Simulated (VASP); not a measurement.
# Bi2S3 (P2/m) in VASP: single point with PBE

Aim: the single point of Bi2S3 with PBE.

Everything below comes from runs of VASP 6.6.1. Logs are shortened: lines on timing, memory, paths and dates and some standing lists are left out, and cuts for length are marked.

### Step 1. The cell of the first run

Symmetry: P2/m, No. 10, monoclinic system. The conventional cell has a = 3.974 Å, b = 6.841 Å, c = 4.942 Å, α = 90.00°, β = 90.46°, γ = 90.00°. Bi (site symmetry 2) has 6 S at 2.89 to 3.15 Å and 4 Bi at 2.99 to 3.97 Å within 4.0 Å. S (site symmetry m) has 1 S at 2.01 Å within 2.7 Å. S (site symmetry 2/m) has 4 Bi at 2.89 Å within 3.8 Å.

The cell was generated, and may not be a known phase.

### Step 2. Single point, PBE

INCAR reads:

```
  ALGO = Normal
  EDIFF = 1E-6
  ENCUT = 500
  GGA = PE
  GGA_COMPAT = False
  ISIF = 2
  ISMEAR = 0
  LASPH = True
  LCHARG = False
  LREAL = False
  LWAVE = False
  NBANDS = 32
  NELM = 120
  PREC = Accurate
  SIGMA = 0.15
```

KPOINTS reads:

```
k-points
0
Gamma
  3 2 3
```

POSCAR reads:

```
Bi2S3
1.0
    3.9661032349      0.0000000000      0.2456478067
    0.0000000000      6.8412094029      0.0000000000
   -0.3450620140      0.0000000000      4.9303355718
Bi S
2 3
Direct
    0.0000000000      0.2813944221      0.5000000000
    0.0000000000      0.7186055779      0.5000000000
    0.5091005120      0.0000000000      0.7970248292
    0.4908994880      0.0000000000      0.2029751708
    0.0000000000      0.5000000000      0.0000000000
```

Potentials or basis: VASP PAW PBE potentials, release 64 (Bi_d, S).

Command:

```sh
cat potpaw_PBE.64/Bi_d/POTCAR potpaw_PBE.64/S/POTCAR > POTCAR
mpirun -np 1 vasp_std > vasp.out
```

OUTCAR:

```text
EDIFF = 1E-6
   ENCUT = 500
   GGA = PE
   ISIF = 2
   ISMEAR = 0
   LASPH = True
   LREAL = False
   NELM = 120
   PREC = Accurate

 ion  position               nearest neighbor table
   1  0.000  0.281  0.500-   5 2.89   5 2.89   2 2.99   3 3.12   4 3.12   3 3.15   4 3.15   2 3.85

   2  0.000  0.719  0.500-   5 2.89   5 2.89   1 2.99   3 3.12   4 3.12   3 3.15   4 3.15   1 3.85

   3  0.509  0.000  0.797-   4 2.01   2 3.12   1 3.12   1 3.15   2 3.15
   4  0.491  0.000  0.203-   3 2.01   2 3.12   1 3.12   2 3.15   1 3.15
   5  0.000  0.500  0.000-   1 2.89   2 2.89   1 2.89   2 2.89

  LATTYP: Found a simple monoclinic cell.
 ALAT       =     3.9737032746
 B/A-ratio  =     1.7216205967
 C/A-ratio  =     1.2437757676
 COS(beta)  =    -0.0080157098

  Lattice vectors:

 A1 = (   3.9661032349,   0.0000000000,   0.2456478067)
 A2 = (   0.0000000000,   6.8412094029,   0.0000000000)
 A3 = (  -0.3450620140,   0.0000000000,   4.9303355718)

Analysis of symmetry for initial positions (statically):
=====================================================================
 Subroutine PRICEL returns:
 Original cell was already a primitive cell.

 Routine SETGRP: Setting up the symmetry group for a
 simple monoclinic supercell.

 Subroutine GETGRP returns: Found  4 space group operations
 (whereof  4 operations were pure point group operations)
 out of a pool of  4 trial point group operations.

The static configuration has the point symmetry C_2h.

Analysis of symmetry for dynamics (positions and initial velocities):
=====================================================================
 Subroutine PRICEL returns:
 Original cell was already a primitive cell.

 Routine SETGRP: Setting up the symmetry group for a
 simple monoclinic supercell.

 Subroutine GETGRP returns: Found  4 space group operations
 (whereof  4 operations were pure point group operations)
 out of a pool of  4 trial point group operations.

The dynamic configuration has the point symmetry C_2h.

 Subroutine INISYM returns: Found  4 space group operations
 (whereof  4 operations are pure point group operations),
 and found     1 'primitive' translations

----------------------------------------------------------------------------------------

                                     Primitive cell

  volume of cell :     134.3544

[... 78 lines left out ...]
   NELM   =    120;   NELMIN=  2; NELMDL= -5     # of ELM steps
   EDIFF  = 0.1E-05   stopping-criterion for ELM
   LREAL  =      F    real-space projection
   EDIFFG = 0.1E-04   stopping-criterion for IOM
   NSW    =      0    number of steps for IOM
   IBRION =     -1    ionic relax: 0-MD 1-quasi-New 2-CG
   NFREE  =      0    steps in history (QN), initial steepest desc. (CG)
   ISIF   =      2    stress and relaxation
   ISYM   =      2    0-nonsym 1-usesym 2-fastsym
   POTIM  = 0.5000    time-step for ionic-motion
   TEBEG  =    0.0;   TEEND  =   0.0 temperature during run
   PSTRESS=    0.0 pullay stress
   NELECT =      48.0000    total number of electrons
   NUPDOWN=      -1.0000    fix difference up-down
   EMIN   =  10.00;   EMAX   =-10.00  energy-range for DOS
   EFERMI =   0.00;   METHOD = LEGACY
   ISMEAR =     0;   SIGMA  =   0.15  broadening in eV -4-tet -1-fermi 0-gaus
   EFERMI_NEDOS =   21; number of points for ismear=-14 and -15
   IALGO  =     38    algorithm
   IMIX   =      4    mixing-type and parameters
     AMIX     =   0.40;   BMIX     =  1.00
     AMIX_MAG =   1.60;   BMIX_MAG =  1.00
  volume/ion in A,a.u.               =      26.87       181.33
  Fermi-wavevector in a.u.,A,eV,Ry     =   1.161639  2.195180 18.359780  1.349406
  Thomas-Fermi vector in A             =   2.298209
   LORBIT       =      0    0 simple, 1 ext, 2 COOP (PROOUT), +10 PAW based schemes
   GGA     = PE    functional components
   LHFCALC =     F    Hartree Fock is set to
   AEXX    =    0.0000 exact exchange contribution
   IVDW    =     0    specifies the selected vdW correction
   LEPSILON=     F    determine dielectric tensor
   LRPA    =     F    only Hartree local field effects (RPA)
 non-spin polarized calculation
 Gauss-broadening in eV      SIGMA  =   0.15
  energy-cutoff  :      500.00
  volume of cell :      134.35
 maximum number of plane-waves:      3424
 NGX is ok and might be reduce to    30
   NGX = 15   NGY = 25   NGZ = 19

 number of electron      47.9999984 magnetization

 Free energy of the ion-electron system (eV)
  ---------------------------------------------------
  ext. energy  EPLUGINS =         0.00000000
  ---------------------------------------------------
  free energy    TOTEN  =       -19.85801535 eV

  energy without entropy =      -19.83504324  energy(sigma->0) =      -19.84652930

 E-fermi :   5.5490     XC(G=0):  -9.3974

 val. band max:        5.5123957389   @ k =   0.3333   0.5000  -0.0000
 cond. band min:       5.6271392652   @ k =   0.3333   0.5000  -0.0000
 fundamental gap:      0.1147435263
 Fermi energy:         5.5490146666

 k-point     1 :       0.0000    0.0000    0.0000
  band No.  band energies     occupation
      1     -17.9971      2.00000
      2     -17.8919      2.00000
      3     -17.8852      2.00000
      4     -17.8783      2.00000
      5     -17.8631      2.00000
      6     -17.8629      2.00000
[... 339 lines left out ...]
     31      11.3712      0.00000
     32      11.6366      0.00000

------------------------ aborting loop because EDIFF is reached ----------------------------------------

  FORCE on cell =-STRESS in cart. coord.  units (eV):
  Direction    XX          YY          ZZ          XY          YZ          ZX
  --------------------------------------------------------------------------------------
  -------------------------------------------------------------------------------------
  Total       -0.1154855      0.4282667     -0.3101289      0.0000000      0.0000000      0.0173095
  in kB       -1.3771650      5.1070839     -3.6982900      0.0000000      0.0000000      0.2064155
  external PRESSURE =       0.0105430 kB  Pullay stress =       0.0000000 kB

 VOLUME and BASIS-vectors are now :
 -----------------------------------------------------------------------------
  energy-cutoff  :      500.00
  volume of cell :      134.35
      direct lattice vectors                 reciprocal lattice vectors
     3.966103235  0.000000000  0.245647807     0.251048408  0.000000000  0.017570258
     0.000000000  6.841209403  0.000000000     0.000000000  0.146172985  0.000000000
    -0.345062014  0.000000000  4.930335572    -0.012508173  0.000000000  0.201950535

 POSITION                                       TOTAL-FORCE (eV/Angst)
 -----------------------------------------------------------------------------------
     -0.17253      1.92508      2.46517        -0.000000     -0.007268     -0.000000
     -0.17253      4.91613      2.46517         0.000000      0.007268     -0.000000
      1.74412      0.00000      4.05466        -0.008739      0.000000      0.135858
      1.87692      0.00000      1.12132         0.008739      0.000000     -0.135858
      0.00000      3.42060      0.00000        -0.000000      0.000000     -0.000000
 -----------------------------------------------------------------------------------
    total drift:                                0.000000      0.000000      0.000000

  FREE ENERGIE OF THE ION-ELECTRON SYSTEM (eV)
  ---------------------------------------------------
  free  energy   TOTEN  =       -19.8580153526 eV

  energy  without entropy=      -19.8350432388  energy(sigma->0) =      -19.84652930
```

OSZICAR:

```text
N       E                     dE             d eps       ncg     rms          rms(c)
DAV:   1     0.485525574086E+03    0.48553E+03   -0.22790E+04   640   0.155E+03
DAV:   2     0.377403194841E+02   -0.44779E+03   -0.42920E+03   656   0.421E+02
DAV:   3    -0.180121479432E+02   -0.55752E+02   -0.53021E+02   808   0.156E+02
DAV:   4    -0.208102526349E+02   -0.27981E+01   -0.27784E+01   744   0.367E+01
DAV:   5    -0.209267402899E+02   -0.11649E+00   -0.11645E+00   992   0.760E+00    0.137E+01
DAV:   6    -0.198561973006E+02    0.10705E+01   -0.15474E+00   816   0.788E+00    0.827E+00
DAV:   7    -0.198655975495E+02   -0.94002E-02   -0.46112E-01   824   0.271E+00    0.340E+00
DAV:   8    -0.198595369902E+02    0.60606E-02   -0.52997E-02   760   0.150E+00    0.332E-01
DAV:   9    -0.198578062282E+02    0.17308E-02   -0.10155E-02   792   0.591E-01    0.209E-01
DAV:  10    -0.198579503182E+02   -0.14409E-03   -0.18070E-03   824   0.190E-01    0.126E-01
DAV:  11    -0.198579845719E+02   -0.34254E-04   -0.35807E-04   880   0.112E-01    0.630E-02
DAV:  12    -0.198580103894E+02   -0.25817E-04   -0.62881E-05   808   0.438E-02    0.350E-02
DAV:  13    -0.198580151925E+02   -0.48031E-05   -0.84702E-06   688   0.170E-02    0.128E-02
DAV:  14    -0.198580153526E+02   -0.16013E-06   -0.14672E-06   592   0.855E-03
   1 F= -.19858015E+02 E0= -.19846529E+02  d E =-.229721E-01
```

stdout:

```text
POSCAR found type information on POSCAR BiS
 POSCAR found :  2 types and       5 ions
 scaLAPACK will be used
 LDA part: xc-table for (Slater+PW92), standard interpolation
 POSCAR, INCAR and KPOINTS ok, starting setup
 FFT: planning ... GRIDC
 FFT: planning ... GRID_SOFT
 FFT: planning ... GRID
 WAVECAR not read
 entering main loop
```

It took 39 s on 1 thread of Intel Xeon (Emerald Rapids), shared host; peak memory 0.22 GiB.

Results:

- Free energy: -19.8580 eV
- Pressure: 0.0 GPa
- Largest force: 0.136 eV/Å
- Band gap on the k mesh: zero (bands 24 and 25 overlap by 0.76 eV)

Forces on the atoms (eV/Å):
```
Bi   0.000 -0.007  0.000
Bi   0.000  0.007  0.000
S   -0.009  0.000  0.136
S    0.009  0.000 -0.136
S    0.000  0.000  0.000
```

Levels at points of the mesh, in eV from the Fermi level:
| k point | band 21 | band 22 | band 23 | band 24 | band 25 | band 26 | band 27 | band 28 |
| --- | --- | --- | --- | --- | --- | --- | --- | --- |
| (0.00, 0.00, 0.00) | -1.80 | -1.75 | -1.30 | -0.58 | 1.54 | 1.71 | 2.05 | 3.28 |
| (0.00, 0.50, 0.00) | -1.57 | -1.23 | -0.69 | -0.59 | 0.19 | 1.47 | 1.50 | 2.16 |

Caveat: the k points lie up to 0.53 Å⁻¹ apart, too coarse for converged energies and pressures of a metal; spin-orbit coupling is left out, which moves the levels of the heavy elements.

The gap in the log of VASP goes by the Fermi energy; the results here count the filled bands.